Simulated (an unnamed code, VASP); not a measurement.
# One calculation of Fe, two programs

The input INCAR:

```
SYSTEM = Fe
PREC     = Accurate       ! precision mode
ENCUT    = 600            ! plane-wave cutoff, eV
EDIFF    = 1E-6           ! SCF threshold, eV
ISMEAR   = -1             ! smearing method
SIGMA    = 0.05           ! smearing width, eV
LREAL    = .FALSE.        ! projectors in reciprocal space
LASPH    = .TRUE.         ! aspherical terms in the spheres
NELM     = 200            ! most SCF steps
ALGO     = Normal         ! electronic algorithm
ISIF     = 2              ! what is computed and relaxed
LWAVE    = .FALSE.        ! write WAVECAR
LCHARG   = .FALSE.        ! write CHGCAR
ISPIN    = 2              ! spin polarisation
MAGMOM   = 1.755 -1.755   ! initial moments
LORBIT   = 11             ! projections on sites
LMAXMIX  = 4              ! l up to which the mixer works
GGA      = RP             ! functional
NBANDS   = 19             ! bands
GGA_COMPAT= .FALSE.
```

File KPOINTS:

```
regular mesh
0
G
  14 14 10
  0 0 0
```

Contents of POSCAR:

```
Fe
1.0
    2.5029006857      0.0000000000      0.0000000000
    0.0000000000      2.5029006857      0.0000000000
    0.0000000000      0.0000000000      3.8690837940
Fe
2
Direct
    1.0000000000      0.0000000000      0.0000000000
    0.5000000000      0.5000000000      0.5000000000
```

Input for the unnamed code:

```yaml
crystal:
  lattice:
    - [2.5029006857, 0.0, 0.0]
    - [0.0, 2.5029006857, 0.0]
    - [0.0, 0.0, 3.869083794]
  atoms:
    - { symbol: Fe, position: [1.0, 0.0, 0.0], spin: 1.755 }
    - { symbol: Fe, position: [0.5, 0.5, 0.5], spin: -1.755 }
hamiltonian:
  xc: rpbe
  pseudopotentials:
    kind: paw
    paw:
      Fe: "pseudopotentials/Fe.paw"
basis:
  ecutwfc: 420
  fft_grid_basis: typed
kpoints:
  mp_grid: { grid: [14, 14, 10], shift: [0, 0, 0] }
magnetization:
  spin_polarized: true
scf:
  occupations: { method: fermi_dirac, width: 0.05 }
  lower_state_search: "off"
output:
  stress: true
  write_density: true
  write_potential: true
  elf: true
  volumetric_format: npy
```

Alike in both runs: task single point; functional RPBE; k mesh 14 × 14 × 10; occupations fermi-dirac, width 0.05 eV; collinear spin.

|  | VASP | unnamed code |
| --- | --- | --- |
| version | VASP 6.6.1 | unnamed code |
| potentials or method | VASP PAW PBE potentials, release 64 (Fe) | plane waves (420 eV) with PAW, scalar-relativistic |
| plane-wave cutoff (eV) | 600 | 420 |
| valence electrons in the cell | 16 | 32 |

```csv
,VASP,unnamed code,unnamed code less VASP
pressure (GPa),-10.1,-10.4,-0.38
"traceless stress, the component that is largest in VASP (GPa)",2.11,2.05,-0.057
net moment per atom (μB),0.00,0.00,0.000
size of the moment on the site where the two differ most (μB),2.08,2.03,-0.057
```

VASP's potentials were made for PBE, not for RPBE. Site moments also hang on the region over which each program counts them. With one functional, cell and mesh, what is left measures potentials, basis and numerics. VASP's potentials hold 16 valence electrons a cell and the unnamed code's 32, so a difference there can come from the potentials and not from the codes.

Cost of the runs:

- unnamed code: 23 s of wall time on 2 threads of an Arm Neoverse V1, started by `dft run input.yaml --threads 2 --pin off --max-ram 5120MiB --backend cpu --events-out ev --progress --plain --runs-dir out`.

Each time is that of a single run on a shared host, so it is rough. A run may also have computed things that aren't shown. The unnamed code was a development build. These times show the scale of the cost.
